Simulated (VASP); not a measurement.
# PaNiGe (P-6m2) in VASP: relaxation of shape and atoms at fixed volume with LDA

Aim: the relaxation of shape and atoms at fixed volume of PaNiGe with LDA.

Program: VASP 6.6.1. These are calculated values, not measurements. Logs are shortened: lines on timing, memory, paths and dates and some standing lists are left out, and cuts for length are marked.

## (1) The cell of the first run

Symmetry: P-6m2, No. 187, hexagonal system. The conventional cell has a = 4.028 Å, b = 4.028 Å, c = 3.702 Å, α = 90.00°, β = 90.00°, γ = 120.00°. Pa (site symmetry -6m2) has 6 Ni at 2.97 Å and 6 Ge at 2.97 Å and 8 Pa at 3.70 to 4.03 Å within 4.1 Å. Within 3.1 Å of Ni (site symmetry -6m2) lie 3 Ge at 2.33 Å and 6 Pa at 2.97 Å. Ge (site symmetry -6m2) has 3 Ni at 2.33 Å and 6 Pa at 2.97 Å within 3.1 Å.

## (2) Relaxation of shape and atoms at fixed volume, LDA, collinear spin

INCAR reads:

```
SYSTEM = PaNiGe
PREC = Accurate ; ENCUT = 600
EDIFF = 1E-7 ; ISMEAR = 0
SIGMA = 0.05 ; LREAL = .False.
LASPH = .True. ; NELM = 150
ALGO = Normal ; ISIF = 4
LWAVE = .False. ; LCHARG = .False.
ISPIN = 2 ; MAGMOM = 0.05 0.05 0
LORBIT = 11 ; LMAXMIX = 6
GGA = CA ; IBRION = 2
NSW = 60 ; EDIFFG = -0.01
```

KPOINTS reads:

```
regular mesh
0
Gamma
  10 10 8
  0 0 0
```

POSCAR reads:

```
PaNiGe
1.0
    4.0281324820      0.0000000001      0.0000000000
   -2.0140662411      3.4884650592      0.0000000000
    0.0000000000      0.0000000000      3.7017790910
Pa Ni Ge
1 1 1
Direct
    0.0000000000      0.0000000000      0.0000000000
    0.6666666667      0.3333333333      0.5000000000
    0.3333333333      0.6666666667      0.5000000000
```

Potentials or basis: VASP PAW LDA potentials, release 64 (Pa, Ni, Ge_d).

Run with:

```sh
$ cat potpaw_LDA.64/Pa/POTCAR potpaw_LDA.64/Ni/POTCAR potpaw_LDA.64/Ge_d/POTCAR > POTCAR
$ mpirun -np 1 vasp_std > vasp.out
```

OUTCAR:

```text
SYSTEM = PaNiGe
   PREC = Accurate
   ENCUT = 600
   EDIFF = 1E-7
   ISMEAR = 0
   LREAL = .False.
   LASPH = .True.
   NELM = 150
   ISIF = 4
   ISPIN = 2
   LORBIT = 11
   GGA = CA
   IBRION = 2
   NSW = 60
   EDIFFG = -0.01

 ion  position               nearest neighbor table
   1  0.000  0.000  0.000-   2 2.97   3 2.97   2 2.97   3 2.97   2 2.97   2 2.97   3 2.97   3 2.97
                             2 2.97   2 2.97   3 2.97   3 2.97
   2  0.667  0.333  0.500-   3 2.33   3 2.33   3 2.33   1 2.97   1 2.97   1 2.97   1 2.97   1 2.97
                             1 2.97
   3  0.333  0.667  0.500-   2 2.33   2 2.33   2 2.33   1 2.97   1 2.97   1 2.97   1 2.97   1 2.97
                             1 2.97

  LATTYP: Found a hexagonal cell.
 ALAT       =     4.0281324820
 C/A-ratio  =     0.9189814654

  Lattice vectors:

 A1 = (   4.0281324820,   0.0000000001,   0.0000000000)
 A2 = (  -2.0140662411,   3.4884650592,   0.0000000000)
 A3 = (   0.0000000000,   0.0000000000,   3.7017790910)

Analysis of symmetry for initial positions (statically):
=====================================================================
 Subroutine PRICEL returns:
 Original cell was already a primitive cell.

 Routine SETGRP: Setting up the symmetry group for a
 hexagonal supercell.

 Subroutine GETGRP returns: Found 12 space group operations
 (whereof 12 operations were pure point group operations)
 out of a pool of 24 trial point group operations.

The static configuration has the point symmetry D_3h.

Analysis of symmetry for dynamics (positions and initial velocities):
=====================================================================
 Subroutine PRICEL returns:
 Original cell was already a primitive cell.

 Routine SETGRP: Setting up the symmetry group for a
 hexagonal supercell.

 Subroutine GETGRP returns: Found 12 space group operations
 (whereof 12 operations were pure point group operations)
 out of a pool of 24 trial point group operations.

The dynamic configuration has the point symmetry D_3h.

Analysis of structural, dynamic, and magnetic symmetry:
=====================================================================
 Subroutine PRICEL returns:
 Original cell was already a primitive cell.

 Routine SETGRP: Setting up the symmetry group for a
 hexagonal supercell.

 Subroutine GETGRP returns: Found 12 space group operations
 (whereof 12 operations were pure point group operations)
[... 113 lines left out ...]
   TEBEG  =    0.0;   TEEND  =   0.0 temperature during run
   PSTRESS=    0.0 pullay stress
   NELECT =      37.0000    total number of electrons
   NUPDOWN=      -1.0000    fix difference up-down
   EMIN   =  10.00;   EMAX   =-10.00  energy-range for DOS
[... 5 lines left out ...]
     AMIX     =   0.40;   BMIX     =  1.00
     AMIX_MAG =   1.60;   BMIX_MAG =  1.00
  volume/ion in A,a.u.               =      17.34       117.01
  Fermi-wavevector in a.u.,A,eV,Ry     =   1.461367  2.761583 29.056501  2.135593
  Thomas-Fermi vector in A             =   2.577707
   LORBIT       =     11    0 simple, 1 ext, 2 COOP (PROOUT), +10 PAW based schemes
   GGA     = CA    functional components
   LHFCALC =     F    Hartree Fock is set to
   AEXX    =    0.0000 exact exchange contribution
   IVDW    =     0    specifies the selected vdW correction
   LEPSILON=     F    determine dielectric tensor
   LRPA    =     F    only Hartree local field effects (RPA)
 conjugate gradient relaxation of ions
 spin polarized calculation
 Gauss-broadening in eV      SIGMA  =   0.05
  energy-cutoff  :      600.00
  volume of cell :       52.02
 maximum number of plane-waves:      1750
   NGX = 17   NGY = 17   NGZ = 15

--------------------------------------- Ionic step        1  -------------------------------------------

 number of electron      36.9999995 magnetization       0.0000380

 number of electron      36.9999995 magnetization      -0.0000061

 Free energy of the ion-electron system (eV)
  ---------------------------------------------------
  ext. energy  EPLUGINS =         0.00000000
  ---------------------------------------------------
  free energy    TOTEN  =       -24.24566750 eV

  energy without entropy =      -24.24120837  energy(sigma->0) =      -24.24343793

------------------------ aborting loop because EDIFF is reached ----------------------------------------

  FORCE on cell =-STRESS in cart. coord.  units (eV):
  Direction    XX          YY          ZZ          XY          YZ          ZX
  --------------------------------------------------------------------------------------
  -------------------------------------------------------------------------------------
  Total        0.3549489      0.3549489     -0.1953967     -0.0000000      0.0000000      0.0000000
  in kB       10.9327083     10.9327083     -6.0183728     -0.0000000      0.0000000      0.0000000
  external PRESSURE =       5.2823480 kB  Pullay stress =       0.0000000 kB
[... 104 lines left out ...]
 number of electron      37.0000005 magnetization       0.0000107

 number of electron      37.0000005 magnetization      -0.0000042

 Free energy of the ion-electron system (eV)
  ---------------------------------------------------
  ext. energy  EPLUGINS =         0.00000000
  ---------------------------------------------------
  free energy    TOTEN  =       -24.24792280 eV

  energy without entropy =      -24.24368140  energy(sigma->0) =      -24.24580210

 E-fermi :  10.4783     XC(G=0): -12.5579

 val. band max:       10.4622529407   @ k =   0.3000   0.0000   0.1250
 cond. band min:      10.4914838348   @ k =   0.2000   0.1000   0.1250
 fundamental gap:      0.0292308941
 Fermi energy:        10.4782631673

 spin component 1

 k-point     1 :       0.0000    0.0000    0.0000
  band No.  band energies     occupation
      1     -31.4037      1.00000
      2     -13.4401      1.00000
      3     -13.4401      1.00000
      4     -13.4133      1.00000
      5     -13.4133      1.00000
      6     -13.4130      1.00000
[... 589 lines left out ...]
     21      11.1415      0.00000
     22      11.2235      0.00000

 [... further k-points ...]

 spin component 2

 k-point     1 :       0.0000    0.0000    0.0000
  band No.  band energies     occupation
      1     -31.4037      1.00000
      2     -13.4401      1.00000
      3     -13.4401      1.00000
      4     -13.4133      1.00000
      5     -13.4133      1.00000
      6     -13.4130      1.00000
[... 621 lines left out ...]
  FREE ENERGIE OF THE ION-ELECTRON SYSTEM (eV)
  ---------------------------------------------------
  free  energy   TOTEN  =       -24.2479227983 eV

  energy  without entropy=      -24.2436813981  energy(sigma->0) =      -24.24580210

 reached required accuracy - stopping structural energy minimisation

 total charge

# of ion       s       p       d       f       tot
--------------------------------------------------
    1        2.171   5.927   1.316   1.272  10.687
    2        0.557   0.566   8.395   0.000   9.518
    3        1.140   1.459  10.067   0.000  12.665
--------------------------------------------------
tot          3.867   7.952  19.778   1.272  32.870

 magnetization (x)

# of ion       s       p       d       f       tot
--------------------------------------------------
    1        0.000   0.000   0.000   0.000   0.000
    2       -0.000   0.000  -0.000   0.000  -0.000
    3        0.000  -0.000   0.000   0.000  -0.000
--------------------------------------------------
tot          0.000  -0.000  -0.000   0.000   0.000
```

Wall time 11 min (1 thread of Intel Xeon Platinum 8259CL at 2.50GHz (Skylake/Cascade Lake), shared host); peak memory 0.34 GiB.

What came out:

- Free energy: -24.2479 eV
- Energy gained by relaxing: 0.8 meV/atom
- Ionic steps: 4
- Pressure after relaxing: 0.3 GPa
- Net moment: 0.00 μB per cell
- Valence electrons inside the program's atomic spheres: Pa 10.69; Ni 9.52; Ge 12.66

The path:
| step | energy change (eV) | largest force (eV/Å) | pressure (GPa) | volume (Å³) |
| --- | --- | --- | --- | --- |
| 1 | 0.0000 | 0.0000 | 0.53 | 52.02 |
| 2 | -0.0020 | 0.0000 | 0.38 | 52.02 |
| 3 | -0.0022 | 0.0000 | 0.22 | 52.02 |
| 4 | -0.0023 | 0.0000 | 0.26 | 52.02 |

Final structure:
```cif
data_structure
_symmetry_space_group_name_H-M 'P 1'
_symmetry_Int_Tables_number 1
_cell_length_a 4.0454
_cell_length_b 4.0454
_cell_length_c 3.6703
_cell_angle_alpha 90.000
_cell_angle_beta 90.000
_cell_angle_gamma 120.000
_cell_volume 52.02
loop_
_atom_site_label
_atom_site_type_symbol
_atom_site_fract_x
_atom_site_fract_y
_atom_site_fract_z
_atom_site_occupancy
Pa1 Pa 0.00000 0.00000 0.00000 1
Ni1 Ni 0.66667 0.33333 0.50000 1
Ge1 Ge 0.33333 0.66667 0.50000 1
```

Caveat: spin-orbit coupling is left out, which moves the levels of the heavy elements.
